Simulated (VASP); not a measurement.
Set up this calculation in VASP 6.6.1, as the native input.

| Property | Result |
| --- | --- |
| Task | single point |
| Functional | PBE |
| Potentials or basis | VASP PAW PBE potentials, release 64 (Si, La, O) |
| Cutoff | 520 eV |
| k mesh | 1 × 1 × 1 |
| Occupations | fermi-dirac, width 0.01 eV |
| Spin | collinear spin |
| Starting moments | [0.0, 0.0, 0.0, 0.07, 0.0, 0.0, 0.0, 0.03, 0.0, 0.0, 0.0, 0.07, 0.0, 0.0, 0.0, 0.0, 0.0, 0.0, 0.0, 0.0, 0.05, 0.0, 0.07] μB |
| Fixed moment | 1 μB |
| Dipole correction | no |
| Further INCAR settings | ALGO = Normal; EDIFF = 1e-06; NBANDS = 86 |

The structure of LaSi7O15 (a cell with a defect) lies in POSCAR:

```
LaSi7O15
1.0
    0.0000000000      5.0813926900      7.0944098900
    5.0813926900      0.0000000000      7.0944098900
    5.0813926900      5.0813926900      0.0000000000
Si La O
7 1 15
Direct
    0.2390545322      0.2589614615      0.4472797864
    0.7395301105      0.7474020948      0.9579055694
    0.0242436379      0.7014876689      0.1582297731
    0.5996978696      0.1298556566      0.5878047934
    0.4064391114      0.8546555679      0.3425111307
    0.9665718589      0.3000425408      0.9026126649
    0.0073250158     -0.0054663680      0.3149123376
    0.5130711131      0.4714243987      0.7639798200
    0.1464718205      0.2149450462      0.6949185305
    0.5225178321      0.7902222851      0.1128857859
    0.9434368584      0.8719513547      0.2821604433
    0.4555368102      0.2254339760      0.4271655271
    0.8288761229      0.8061426263      1.0559658219
    0.2071675436      0.8387693728      0.4283051661
    0.7627290604      0.3298226983      0.9130051253
    0.0698113282      0.1248454219      0.1039191374
    0.5578181729      0.6934558488      0.5045682604
    0.3080156469      0.0971856525      0.3229747295
    0.9181544779      0.5134621342      0.9127687130
    0.2269122346      0.6519121434      0.9802885257
    0.7930402225      0.1522298796      0.4714491428
    0.0690258746      0.4916891277      0.3377590972
    0.6780585418      0.9005281596      0.7306878696
```

These files were run (other wordings do the same):

INCAR

```
ALGO = Normal ; EDIFF = 1E-6
ENCUT = 520 ; GGA = PE
GGA_COMPAT = F ; ISIF = 2
ISMEAR = -1 ; ISPIN = 2
LASPH = T ; LCHARG = F
LMAXMIX = 6 ; LORBIT = 11
LREAL = F ; LWAVE = F
MAGMOM = 0 0 0 0.07 0 0 0 0.03 0 0 0 0.07 0 0 0 0 0 0 0 0 0.05 0 0.07 ; NBANDS = 86
NELM = 200 ; NUPDOWN = 1.0
PREC = Accurate ; SIGMA = 0.01
```

KPOINTS

```
k-points
0
Gamma
  1 1 1
```

Potentials or basis: VASP PAW PBE potentials, release 64 (Si, La, O).

Command:

```console
$ cat potpaw_PBE.64/Si/POTCAR potpaw_PBE.64/La/POTCAR potpaw_PBE.64/O/POTCAR > POTCAR
$ mpirun -np 1 vasp_gam > vasp.out
```

Results of the run:

| Quantity | Value |
| --- | --- |
| Pressure | 2.0 GPa |
| Largest force | 0.109 eV/Å |
| Net moment | 1.00 μB per cell |
| Site moments | Si +0.00, +0.19, +0.01 (each value once); La +0.06; O +0.00, +0.06, +0.04, +0.07 (each value once) μB |
| Valence electrons inside the program's atomic spheres | Si 1.62, 1.63, 1.64 (each value once); La 8.73; O 5.23, 5.22, 5.24, 5.20, 5.15, 5.14, 5.18, 5.21 (each value once) |

Caveat: the k points lie up to 0.98 Å⁻¹ apart; the total moment is fixed, so each spin has its own Fermi level.

Run time: 2.7 min on 1 thread of Intel(R) Xeon(R) Platinum 8488C (Sapphire Rapids), with other jobs on the host, peak memory 0.77 GiB.
